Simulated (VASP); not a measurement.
**BP: single point with r2SCAN**

Crystal: BP.

```xyz
2
Lattice="0.0756 2.3439 2.3439 2.3439 0.0756 2.3439 2.3439 2.3439 0.0756" Properties=species:S:1:pos:R:3 pbc="T T T"
B     0.0034    0.0034    0.0034
P     1.1875    1.1875    1.1875
```

This cell differs from its parent crystal: strain along [111] +5.0%.

| Property | Result |
| --- | --- |
| Program | VASP 6.6.1 |
| Task | single point |
| Functional | r2SCAN |
| Potentials or basis | VASP PAW PBE potentials, release 64 (B, P) |
| Cutoff | 520 eV |
| k mesh | 10 × 10 × 10 |
| Occupations | gaussian, width 0.01 eV |
| Spin | no spin polarisation |
| Dipole correction | no |
| Further INCAR settings | ALGO = Normal; EDIFF = 1e-06; NBANDS = 11 |

```yaml
Pressure: -7.7 GPa
Largest_force: 0.006 eV/Å
Band_gap_on_the_k_mesh: 1.33 eV (least direct gap 2.76 eV)
```

Forces in eV/Å, atoms in the order of the input:
```
B   -0.003 -0.003 -0.003
P    0.003  0.003  0.003
```

Stress tensor (GPa, compression positive):
```
-7.65 -5.76 -5.76
-5.76 -7.65 -5.76
-5.76 -5.76 -7.65
```

Levels at points of the mesh, in eV from the valence-band top:
| k point | band 1 | band 2 | band 3 | band 4 | band 5 | band 6 | band 7 | band 8 | band 9 |
| --- | --- | --- | --- | --- | --- | --- | --- | --- | --- |
| (0.00, 0.00, 0.00) | -15.94 | -0.33 | 0.00 | 0.00 | 2.76 | 3.77 | 3.77 | 7.30 | 12.00 |
| (0.50, 0.00, 0.00) | -12.49 | -9.26 | -2.04 | -1.98 | 3.43 | 4.62 | 5.10 | 10.51 | 14.13 |
| (0.50, 0.50, 0.00) | -11.04 | -8.98 | -4.50 | -4.02 | 1.33 | 2.06 | 12.29 | 12.46 | 15.79 |
| (0.50, 0.50, 0.50) | -13.03 | -9.25 | -1.57 | -1.57 | 4.43 | 5.14 | 5.14 | 10.95 | 14.82 |

It took 59 s on 1 thread of Intel(R) Xeon(R) 6975P-C (Granite Rapids) (shared host), peak memory 0.17 GiB.

Caveat: the cell differs from its parent crystal (strain along [111] +5.0%); the cell stands under tension; the PAW data sets were made with another functional, which shifts forces and pressure a little. A k mesh can miss the band edges.
